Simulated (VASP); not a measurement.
Wanted: the native input for a VASP 6.6.1 run.

| Property | Result |
| --- | --- |
| Task | single point |
| Functional | PBE |
| Potentials or basis | VASP PAW PBE potentials, release 64 (Si, P) |
| Cutoff | 520 eV |
| k mesh | 8 × 8 × 8 |
| Occupations | gaussian, width 0.1 eV |
| Spin | no spin polarisation |
| Dipole correction | no |
| Further INCAR settings | ALGO = Normal; EDIFF = 1e-06; NBANDS = 20 |

The structure of Si2P3 lies in POSCAR:

```
Si2P3
1.0
    4.4914378378      0.0000000000      0.0000000000
    0.0000000000      4.4914378378      0.0000000000
    0.0000000000      0.0000000000      4.4914378378
Si P
2 3
Direct
    0.0000000000      0.0000000000      0.0000000000
    0.5000000000      0.5000000000      0.5000000000
    0.5000000000      0.0000000000      0.0000000000
    0.0000000000      0.5000000000      0.0000000000
    0.0000000000      0.0000000000      0.5000000000
```

The cell was generated, and may not be a known phase.

These files were run (other wordings do the same):

INCAR

```
SYSTEM = Si2P3
ALGO = Normal
EDIFF = 1E-6
ENCUT = 520
GGA = PE
ISIF = 2
ISMEAR = 0
LASPH = .True.
LCHARG = .False.
LREAL = .False.
LWAVE = .False.
NBANDS = 20
NELM = 100
PREC = Accurate
SIGMA = 0.1
```

KPOINTS

```
k-points
0
Gamma
  8 8 8
  0 0 0
```

Potentials or basis: VASP PAW PBE potentials, release 64 (Si, P).

Command:

```console
$ cat potpaw_PBE.64/Si/POTCAR potpaw_PBE.64/P/POTCAR > POTCAR
$ mpirun -np 1 vasp_std > vasp.out
```

It gave:

| Quantity | Value |
| --- | --- |
| Pressure | -0.1 GPa |
| Band gap on the k mesh | zero (an odd number of electrons rules out a gap without spin polarisation) |

Caveat: an odd number of electrons without spin polarisation forces a metal; a magnetic or distorted state may lie lower.

Run time: 48 s on 1 thread of Intel(R) Xeon(R) Platinum 8259CL CPU @ 2.50GHz (Skylake/Cascade Lake) (shared host), peak memory 0.22 GiB.
